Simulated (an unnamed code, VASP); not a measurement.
# AlP in VASP and in the unnamed code

The input INCAR:

```
PREC = Accurate ; ENCUT = 500
EDIFF = 1E-6 ; ISMEAR = -1
SIGMA = 0.02 ; LREAL = F
LASPH = T ; NELM = 120
ALGO = Normal ; ISIF = 2
LWAVE = F ; LCHARG = F
GGA = PE ; NBANDS = 11
GGA_COMPAT = F
```

File KPOINTS:

```
regular mesh
0
Gamma
  8 8 8
```

The input POSCAR:

```
AlP
1.0
    0.0000000000      2.7392572093      2.7392572093
    2.7726761473      0.0000000000      2.7392572093
    2.7726761473      2.7392572093      0.0000000000
Al P
1 1
Direct
    0.0000000000      0.0000000000      0.0000000000
    0.2500000000      0.2500000000      0.2500000000
```

Input for the unnamed code:

```yaml
crystal:
  lattice:
    - [0.0, 2.7392572093, 2.7392572093]
    - [2.7726761473, 0.0, 2.7392572093]
    - [2.7726761473, 2.7392572093, 0.0]
  atoms:
    - { symbol: Al, position: [0.0, 0.0, 0.0] }
    - { symbol: P, position: [0.25, 0.25, 0.25] }
kpoints:
  mp_grid: { grid: [8, 8, 8] }
  band_path:
    path:
      - [0.0, 0.0, 0.0]
      - [-0.5, -0.5, 0.0]
      - [-0.375, -0.375, 0.25]
      - [-0.375, 0.0, 0.375]
      - [0.0, 0.0, 0.5]
      - [-0.5, -0.25, 0.25]
    npoints: 1
hamiltonian:
  xc: pbe
scf:
  occupations: { method: fermi_dirac, width: 0.02 }
  n_extra_bands: 4
output:
  forces: true
  stress: true
  eigenvalues: true
```

Change from the starting cell: uniaxial_x strain +1.2%.

Alike in both runs: task single point; functional PBE; k mesh 8 × 8 × 8; occupations fermi-dirac, width 0.02 eV; no spin polarisation.

```csv
,VASP,unnamed code
version,VASP 6.6.1,unnamed code
potentials or method,"VASP PAW PBE potentials, release 64 (Al, P)","plane waves, PAW"
plane-wave cutoff (eV),500,420
valence electrons in the cell,8,8
```

VASP gave:

- gap on the k mesh at the Fermi level (eV): 1.58
- pressure (GPa): 0.2
- traceless stress, the component that is largest in VASP (GPa): -0.53

**Question.** Estimate the unnamed code's values.

**Answer.** gap on the k mesh at the Fermi level (eV): 1.58; pressure (GPa): 0.3; traceless stress, the component that is largest in VASP (GPa): -0.53.

Run times:

- unnamed code: 1.1 s of wall time on 4 threads (processor not recorded), started by `dft run input.yaml --threads 4 --pin off --max-ram 3686MiB --backend cpu --events-out ev --progress --plain --runs-dir out`.

Each run was timed once on a host shared with other jobs, which can slow it. A time includes anything else that the run computed. The unnamed code was a development build.
